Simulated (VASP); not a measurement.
# Pb (Fm-3m) in VASP: single point with r2SCAN

Aim: the single point of Pb with r2SCAN.

All numbers are computed with VASP 6.6.1; they aren't measurements. Logs are shortened: lines on timing, memory, paths and dates and some standing lists are left out, and cuts for length are marked.

### 1 The cell of the first run

The structure is cubic, space group Fm-3m (No. 225). Conventional cell: a = 4.990 Å, b = 4.990 Å, c = 4.990 Å, α = 90.00°, β = 90.00°, γ = 90.00°. Within 4.6 Å of Pb (site symmetry m-3m) lie 12 Pb at 3.53 Å.

### 2 Single point, r2SCAN

File POSCAR:

```
Pb
1.0
    0.0000000000      2.4947547400      2.4947547400
    2.4947547400      0.0000000000      2.4947547400
    2.4947547400      2.4947547400      0.0000000000
Pb
1
Direct
    0.0000000000      0.0000000000      0.0000000000
```

File INCAR.step1:

```
SYSTEM = Pb
  PREC = Accurate
  ENCUT = 550
  ISMEAR = 0
  SIGMA = 0.1
  LREAL = .FALSE.
  LASPH = .TRUE.
  NELM = 120
  NBANDS = 13
  GGA = PE
  ALGO = Normal
  EDIFF = 1E-5
  LWAVE = .TRUE.
  LCHARG = .FALSE.
  GGA_COMPAT = .FALSE.
```

File INCAR.step2:

```
SYSTEM = Pb
  PREC = Accurate
  ENCUT = 550
  EDIFF = 1E-6
  ISMEAR = 0
  SIGMA = 0.1
  LREAL = .FALSE.
  LASPH = .TRUE.
  NELM = 120
  ALGO = Normal
  ISIF = 2
  LWAVE = .FALSE.
  LCHARG = .FALSE.
  METAGGA = R2SCAN
  LMIXTAU = .TRUE.
  NBANDS = 13
  ISTART = 1
  GGA_COMPAT = .FALSE.
```

File KPOINTS:

```
regular mesh
0
G
  6 6 6
  0 0 0
```

Potentials or basis: VASP PAW PBE potentials, release 64 (Pb_d).

Run with:

```
> cat potpaw_PBE.64/Pb_d/POTCAR > POTCAR
> cp INCAR.step1 INCAR
> mpirun -np 1 vasp_std > vasp.out
> cp INCAR.step2 INCAR
> mpirun -np 1 vasp_std > vasp.out
```

OUTCAR:

```text
SYSTEM = Pb
   PREC = Accurate
   ENCUT = 550
   EDIFF = 1E-6
   ISMEAR = 0
   LREAL = .FALSE.
   LASPH = .TRUE.
   NELM = 120
   ISIF = 2
   METAGGA = R2SCAN
   ISTART = 1

 ion  position               nearest neighbor table
   1  0.000  0.000  0.000-

  LATTYP: Found a face centered cubic cell.
 ALAT       =     4.9895094800

  Lattice vectors:

 A1 = (   0.0000000000,   2.4947547400,   2.4947547400)
 A2 = (   2.4947547400,   0.0000000000,   2.4947547400)
 A3 = (   2.4947547400,   2.4947547400,   0.0000000000)

Analysis of symmetry for initial positions (statically):
=====================================================================
 Subroutine PRICEL returns:
 Original cell was already a primitive cell.

 Routine SETGRP: Setting up the symmetry group for a
 face centered cubic supercell.

 Subroutine GETGRP returns: Found 48 space group operations
 (whereof 48 operations were pure point group operations)
 out of a pool of 48 trial point group operations.

The static configuration has the point symmetry O_h .

Analysis of symmetry for dynamics (positions and initial velocities):
=====================================================================
 Subroutine PRICEL returns:
 Original cell was already a primitive cell.

 Routine SETGRP: Setting up the symmetry group for a
 face centered cubic supercell.

 Subroutine GETGRP returns: Found 48 space group operations
 (whereof 48 operations were pure point group operations)
 out of a pool of 48 trial point group operations.

The dynamic configuration has the point symmetry O_h .

 Subroutine INISYM returns: Found 48 space group operations
 (whereof 48 operations are pure point group operations),
 and found     1 'primitive' translations

----------------------------------------------------------------------------------------

                                     Primitive cell

  volume of cell :      31.0537

  direct lattice vectors                    reciprocal lattice vectors
     0.000000000  2.494754740  2.494754740    -0.200420503  0.200420503  0.200420503
     2.494754740  0.000000000  2.494754740     0.200420503 -0.200420503  0.200420503
     2.494754740  2.494754740  0.000000000     0.200420503  0.200420503 -0.200420503

  length of vectors
     3.528115988  3.528115988  3.528115988     0.347138494  0.347138494  0.347138494

  position of ions in fractional coordinates (direct lattice)
     0.000000000  0.000000000  0.000000000

  ion indices of the primitive-cell ions
   primitive index   ion index
                 1           1

----------------------------------------------------------------------------------------

 KPOINTS: regular mesh

Automatic generation of k-mesh.
 Grid dimensions read from file:
 generate k-points for:    6    6    6

 Generating k-lattice:

  Cartesian coordinates                     Fractional coordinates (reciprocal lattice)
    -0.033403417  0.033403417  0.033403417     0.166666667  0.000000000  0.000000000
     0.033403417 -0.033403417  0.033403417     0.000000000  0.166666667  0.000000000
     0.033403417  0.033403417 -0.033403417     0.000000000  0.000000000  0.166666667

  Length of vectors
     0.057856416  0.057856416  0.057856416

  Shift w.r.t. Gamma in fractional coordinates (k-lattice)
     0.000000000  0.000000000  0.000000000

 Subroutine IBZKPT returns following result:
 ===========================================

 Found     16 irreducible k-points:

 Following reciprocal coordinates:
            Coordinates               Weight
  0.000000  0.000000  0.000000      1.000000
  0.166667  0.000000  0.000000      8.000000
  0.333333  0.000000  0.000000      8.000000
  0.500000  0.000000  0.000000      4.000000
  0.166667  0.166667  0.000000      6.000000
  0.333333  0.166667  0.000000     24.000000
[... 8 lines left out ...]
 -0.333333  0.333333  0.166667     24.000000
 -0.333333  0.500000  0.166667     12.000000
   k-points           NKPTS =     16   k-points in BZ     NKDIM =     16   number of bands    NBANDS=     13
   number of dos      NEDOS =    301   number of ions     NIONS =      1
   total plane-waves  NPLWV =  21952
   dimension x,y,z NGX =    28 NGY =   28 NGZ =   28
   dimension x,y,z NGXF=    56 NGYF=   56 NGZF=   56
   ions per type =               1
   NGX,Y,Z   is equivalent  to a cutoff of  13.19, 13.19, 13.19 a.u.
   NGXF,Y,Z  is equivalent  to a cutoff of  26.39, 26.39, 26.39 a.u.
 SYSTEM =  Pb
   PREC   = accura    normal or accurate (medium, high low for compatibility)
   ISTART =      1    job   : 0-new  1-cont  2-samecut
   ICHARG =      0    charge: 1-file 2-atom 10-const
   ISPIN  =      1    spin polarized calculation?
   LNONCOLLINEAR =      F non collinear calculations
   LSORBIT =      F    spin-orbit coupling
   LASPH  =      T    aspherical Exc in radial PAW
   ENCUT  =  550.0 eV  40.42 Ry    6.36 a.u.   6.75  6.75  6.75*2*pi/ulx,y,z
   NELM   =    120;   NELMIN=  2; NELMDL=  0     # of ELM steps
   EDIFF  = 0.1E-05   stopping-criterion for ELM
   LREAL  =      F    real-space projection
   EDIFFG = 0.1E-04   stopping-criterion for IOM
   NSW    =      0    number of steps for IOM
   IBRION =     -1    ionic relax: 0-MD 1-quasi-New 2-CG
   NFREE  =      0    steps in history (QN), initial steepest desc. (CG)
   ISIF   =      2    stress and relaxation
   ISYM   =      2    0-nonsym 1-usesym 2-fastsym
   POTIM  = 0.5000    time-step for ionic-motion
   TEBEG  =    0.0;   TEEND  =   0.0 temperature during run
   PSTRESS=    0.0 pullay stress
   NELECT =      14.0000    total number of electrons
   NUPDOWN=      -1.0000    fix difference up-down
   EMIN   =  10.00;   EMAX   =-10.00  energy-range for DOS
   EFERMI =   0.00;   METHOD = LEGACY
   ISMEAR =     0;   SIGMA  =   0.10  broadening in eV -4-tet -1-fermi 0-gaus
   EFERMI_NEDOS =   21; number of points for ismear=-14 and -15
   IALGO  =     38    algorithm
   IMIX   =      4    mixing-type and parameters
     AMIX     =   0.40;   BMIX     =  1.00
     AMIX_MAG =   1.60;   BMIX_MAG =  1.00
  volume/ion in A,a.u.               =      31.05       209.56
  Fermi-wavevector in a.u.,A,eV,Ry     =   1.255297  2.372166 21.439643  1.575769
  Thomas-Fermi vector in A             =   2.389060
   LORBIT       =      0    0 simple, 1 ext, 2 COOP (PROOUT), +10 PAW based schemes
   METAGGA = R2SCAN    functional components
   LHFCALC =     F    Hartree Fock is set to
   AEXX    =    0.0000 exact exchange contribution
   IVDW    =     0    specifies the selected vdW correction
   LEPSILON=     F    determine dielectric tensor
   LRPA    =     F    only Hartree local field effects (RPA)
 non-spin polarized calculation
 Gauss-broadening in eV      SIGMA  =   0.10
  energy-cutoff  :      550.00
  volume of cell :       31.05
 maximum number of plane-waves:       941
   NGX = 13   NGY = 13   NGZ = 13

 number of electron      14.0000000 magnetization

 Free energy of the ion-electron system (eV)
  ---------------------------------------------------
  ext. energy  EPLUGINS =         0.00000000
  ---------------------------------------------------
  free energy    TOTEN  =       -56.18742061 eV

  energy without entropy =      -56.18348492  energy(sigma->0) =      -56.18545276

 E-fermi :   7.1070     XC(G=0): -10.7865

 val. band max:        6.9451027392   @ k =  -0.3333   0.3333   0.1667
 cond. band min:       7.1844373596   @ k =   0.3333   0.1667   0.0000
 fundamental gap:      0.2393346203
 Fermi energy:         7.1070032246

 k-point     1 :       0.0000    0.0000    0.0000
  band No.  band energies     occupation
      1     -10.7237      2.00000
      2     -10.7237      2.00000
      3     -10.7237      2.00000
      4     -10.5900      2.00000
      5     -10.5900      2.00000
      6      -5.1630      2.00000
      7      14.5116      0.00000
      8      14.5116      0.00000
      9      14.5116      0.00000
     10      17.3271      0.00000
     11      18.9521      0.00000
     12      19.8918      0.00000
     13      19.8918      0.00000

 k-point     2 :       0.1667    0.0000    0.0000
  band No.  band energies     occupation
      1     -10.7260      2.00000
      2     -10.6947      2.00000
      3     -10.6947      2.00000
      4     -10.5835      2.00000
      5     -10.5835      2.00000
      6      -4.6149      2.00000
      7      10.3705      0.00000
      8      13.9281      0.00000
      9      13.9281      0.00000
     10      16.6364      0.00000
     11      20.3072      0.00000
     12      20.6160      0.00000
     13      20.6161      0.00000

 k-point     3 :       0.3333    0.0000    0.0000
  band No.  band energies     occupation
      1     -10.7407      2.00000
      2     -10.6996      2.00000
      3     -10.6996      2.00000
      4     -10.5053      2.00000
      5     -10.5053      2.00000
      6      -3.0282      2.00000
      7       5.4216      2.00000
      8      13.0204      0.00000
      9      13.0204      0.00000
     10      16.3833      0.00000
     11      18.1318      0.00000
     12      19.1746      0.00000
     13      19.1746      0.00000

 k-point     4 :       0.5000    0.0000    0.0000
  band No.  band energies     occupation
      1     -10.7523      2.00000
      2     -10.7151      2.00000
      3     -10.7151      2.00000
      4     -10.4519      2.00000
      5     -10.4519      2.00000
      6      -1.4886      2.00000
      7       2.7131      2.00000
      8      12.6312      0.00000
      9      12.6312      0.00000
     10      16.7833      0.00000
     11      16.9045      0.00000
     12      18.6322      0.00000
     13      18.6322      0.00000

 k-point     5 :       0.1667    0.1667    0.0000
  band No.  band energies     occupation
      1     -10.7649      2.00000
      2     -10.6502      2.00000
      3     -10.6502      2.00000
      4     -10.6341      2.00000
      5     -10.5594      2.00000
      6      -4.4328      2.00000
      7      11.4845      0.00000
      8      12.3713      0.00000
      9      12.3713      0.00000
     10      15.7124      0.00000
     11      17.3525      0.00000
     12      22.7906      0.00000
     13      22.9182      0.00000
[... 129 lines left out ...]
 k-point    14 :       0.5000    0.3333    0.1667
  band No.  band energies     occupation
      1     -10.7531      2.00000
      2     -10.7076      2.00000
      3     -10.6104      2.00000
      4     -10.5004      2.00000
      5     -10.4897      2.00000
      6      -1.7267      2.00000
      7       5.8511      2.00000
      8       7.7277      0.00000
      9      10.1235      0.00000
     10      16.6483      0.00000
     11      17.5854      0.00000
     12      19.8439      0.00000
     13      24.8381      0.00000

 k-point    15 :      -0.3333    0.3333    0.1667
  band No.  band energies     occupation
      1     -10.7285      2.00000
      2     -10.6871      2.00000
      3     -10.5957      2.00000
      4     -10.5597      2.00000
      5     -10.4490      2.00000
      6      -0.4847      2.00000
      7       4.3176      2.00000
      8       6.9451      1.97796
      9       9.1117      0.00000
     10      16.8387      0.00000
     11      18.7830      0.00000
     12      21.7982      0.00000
     13      21.8298      0.00000

 k-point    16 :      -0.3333    0.5000    0.1667
  band No.  band energies     occupation
      1     -10.7783      2.00000
      2     -10.7387      2.00000
      3     -10.5429      2.00000
      4     -10.5175      2.00000
      5     -10.4153      2.00000
      6       0.0346      2.00000
      7       4.4883      2.00000
      8       6.8842      1.99838
      9       7.6852      0.00000
     10      16.2346      0.00000
     11      17.0599      0.00000
     12      22.4525      0.00000
     13      22.8031      0.00000

------------------------ aborting loop because EDIFF is reached ----------------------------------------

  FORCE on cell =-STRESS in cart. coord.  units (eV):
  Direction    XX          YY          ZZ          XY          YZ          ZX
  --------------------------------------------------------------------------------------
  -------------------------------------------------------------------------------------
  Total        0.1731386      0.1731386      0.1731386     -0.0000000      0.0000000      0.0000000
  in kB        8.9328688      8.9328688      8.9328688     -0.0000000      0.0000000      0.0000000
  external PRESSURE =       8.9328688 kB  Pullay stress =       0.0000000 kB

 VOLUME and BASIS-vectors are now :
 -----------------------------------------------------------------------------
  energy-cutoff  :      550.00
  volume of cell :       31.05
      direct lattice vectors                 reciprocal lattice vectors
     0.000000000  2.494754740  2.494754740    -0.200420503  0.200420503  0.200420503
     2.494754740  0.000000000  2.494754740     0.200420503 -0.200420503  0.200420503
     2.494754740  2.494754740  0.000000000     0.200420503  0.200420503 -0.200420503

 POSITION                                       TOTAL-FORCE (eV/Angst)
 -----------------------------------------------------------------------------------
      0.00000      0.00000      0.00000         0.000000      0.000000      0.000000
 -----------------------------------------------------------------------------------
    total drift:                               -0.000000     -0.000000     -0.000000

  FREE ENERGIE OF THE ION-ELECTRON SYSTEM (eV)
  ---------------------------------------------------
  free  energy   TOTEN  =       -56.1874206070 eV

  energy  without entropy=      -56.1834849165  energy(sigma->0) =      -56.18545276
```

Wall time 42 s (1 thread of Intel Xeon 8481C, shared host); peak memory 0.16 GiB.

What came out:

- Free energy: -56.1874 eV
- Pressure: 0.9 GPa
- Band gap on the k mesh: zero (bands 7 and 8 overlap by 9.15 eV)

Levels at points of the mesh, in eV from the Fermi level:
| k point | band 4 | band 5 | band 6 | band 7 | band 8 | band 9 | band 10 | band 11 |
| --- | --- | --- | --- | --- | --- | --- | --- | --- |
| (0.00, 0.00, 0.00) | -17.70 | -17.70 | -12.27 | 7.40 | 7.40 | 7.40 | 10.22 | 11.85 |
| (0.50, 0.00, 0.00) | -17.56 | -17.56 | -8.60 | -4.39 | 5.52 | 5.52 | 9.68 | 9.80 |
| (0.50, 0.50, 0.00) | -17.52 | -17.52 | -7.14 | -3.52 | 1.96 | 1.96 | 5.73 | 6.77 |

Caveat: the k points lie up to 0.36 Å⁻¹ apart, too coarse for converged energies and pressures of a metal; the PAW data sets were made with another functional, which shifts forces and pressure a little; spin-orbit coupling is left out, which moves the levels of the heavy elements.

The gap in the log of VASP goes by the Fermi energy; the results here count the filled bands.